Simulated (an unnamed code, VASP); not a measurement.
## One calculation of Ni, two programs

```
CELL_PARAMETERS angstrom
2.48804 0.00000 0.00000
0.00000 3.51862 0.00000
0.00000 0.00000 20.97610
ATOMIC_POSITIONS crystal
Ni 0.00000 0.00000 0.38139
Ni 0.50000 0.50000 0.44069
Ni 0.00000 0.00000 0.50000
Ni 0.50000 0.50000 0.55931
Ni 0.00000 0.00000 0.61861
```

Alike in both runs: task relaxation of the atoms; functional PBE; k mesh 15 × 10 × 1; occupations fermi-dirac, width 0.05 eV; collinear spin.

```csv
,VASP,unnamed code
version,VASP 6.6.1,unnamed code
potentials or method,"VASP PAW PBE potentials, release 64 (Ni)","PAW with the unnamed code's default frozen-core files, scalar-relativistic"
plane-wave cutoff (eV),520,420
valence electrons in the cell,50,90
```

```tsv
	VASP	unnamed code	unnamed code less VASP
net moment per atom (μB)	0.70	0.72	+0.015
size of the moment on the site where the two differ most (μB)	0.68	0.73	+0.045
```

Site moments also hang on the region over which each program counts them. VASP's potentials hold 50 valence electrons a cell and the unnamed code's 90, so a difference there can come from the potentials and not from the codes. The unnamed code's warnings: stress scf threshold loose.

Cost of the runs:

|  | VASP | unnamed code |
| --- | --- | --- |
| wall time | not given | 253 s |
| run on | 8 cores (one MPI rank each) | 3 threads |
| processor | AMD EPYC 7R43 (Zen 3) | Arm Neoverse V1 |
| launch command | `mpirun -np 8 vasp_std > vasp.out` | `dft run input.yaml --threads 3 --pin off --max-ram 9216MiB --backend cpu --events-out ev --progress --plain --runs-dir out` |

Each run was timed once on a shared host, so it is rough. The unnamed code's time covers its whole relaxation, of 4 steps. The unnamed code was a development build.
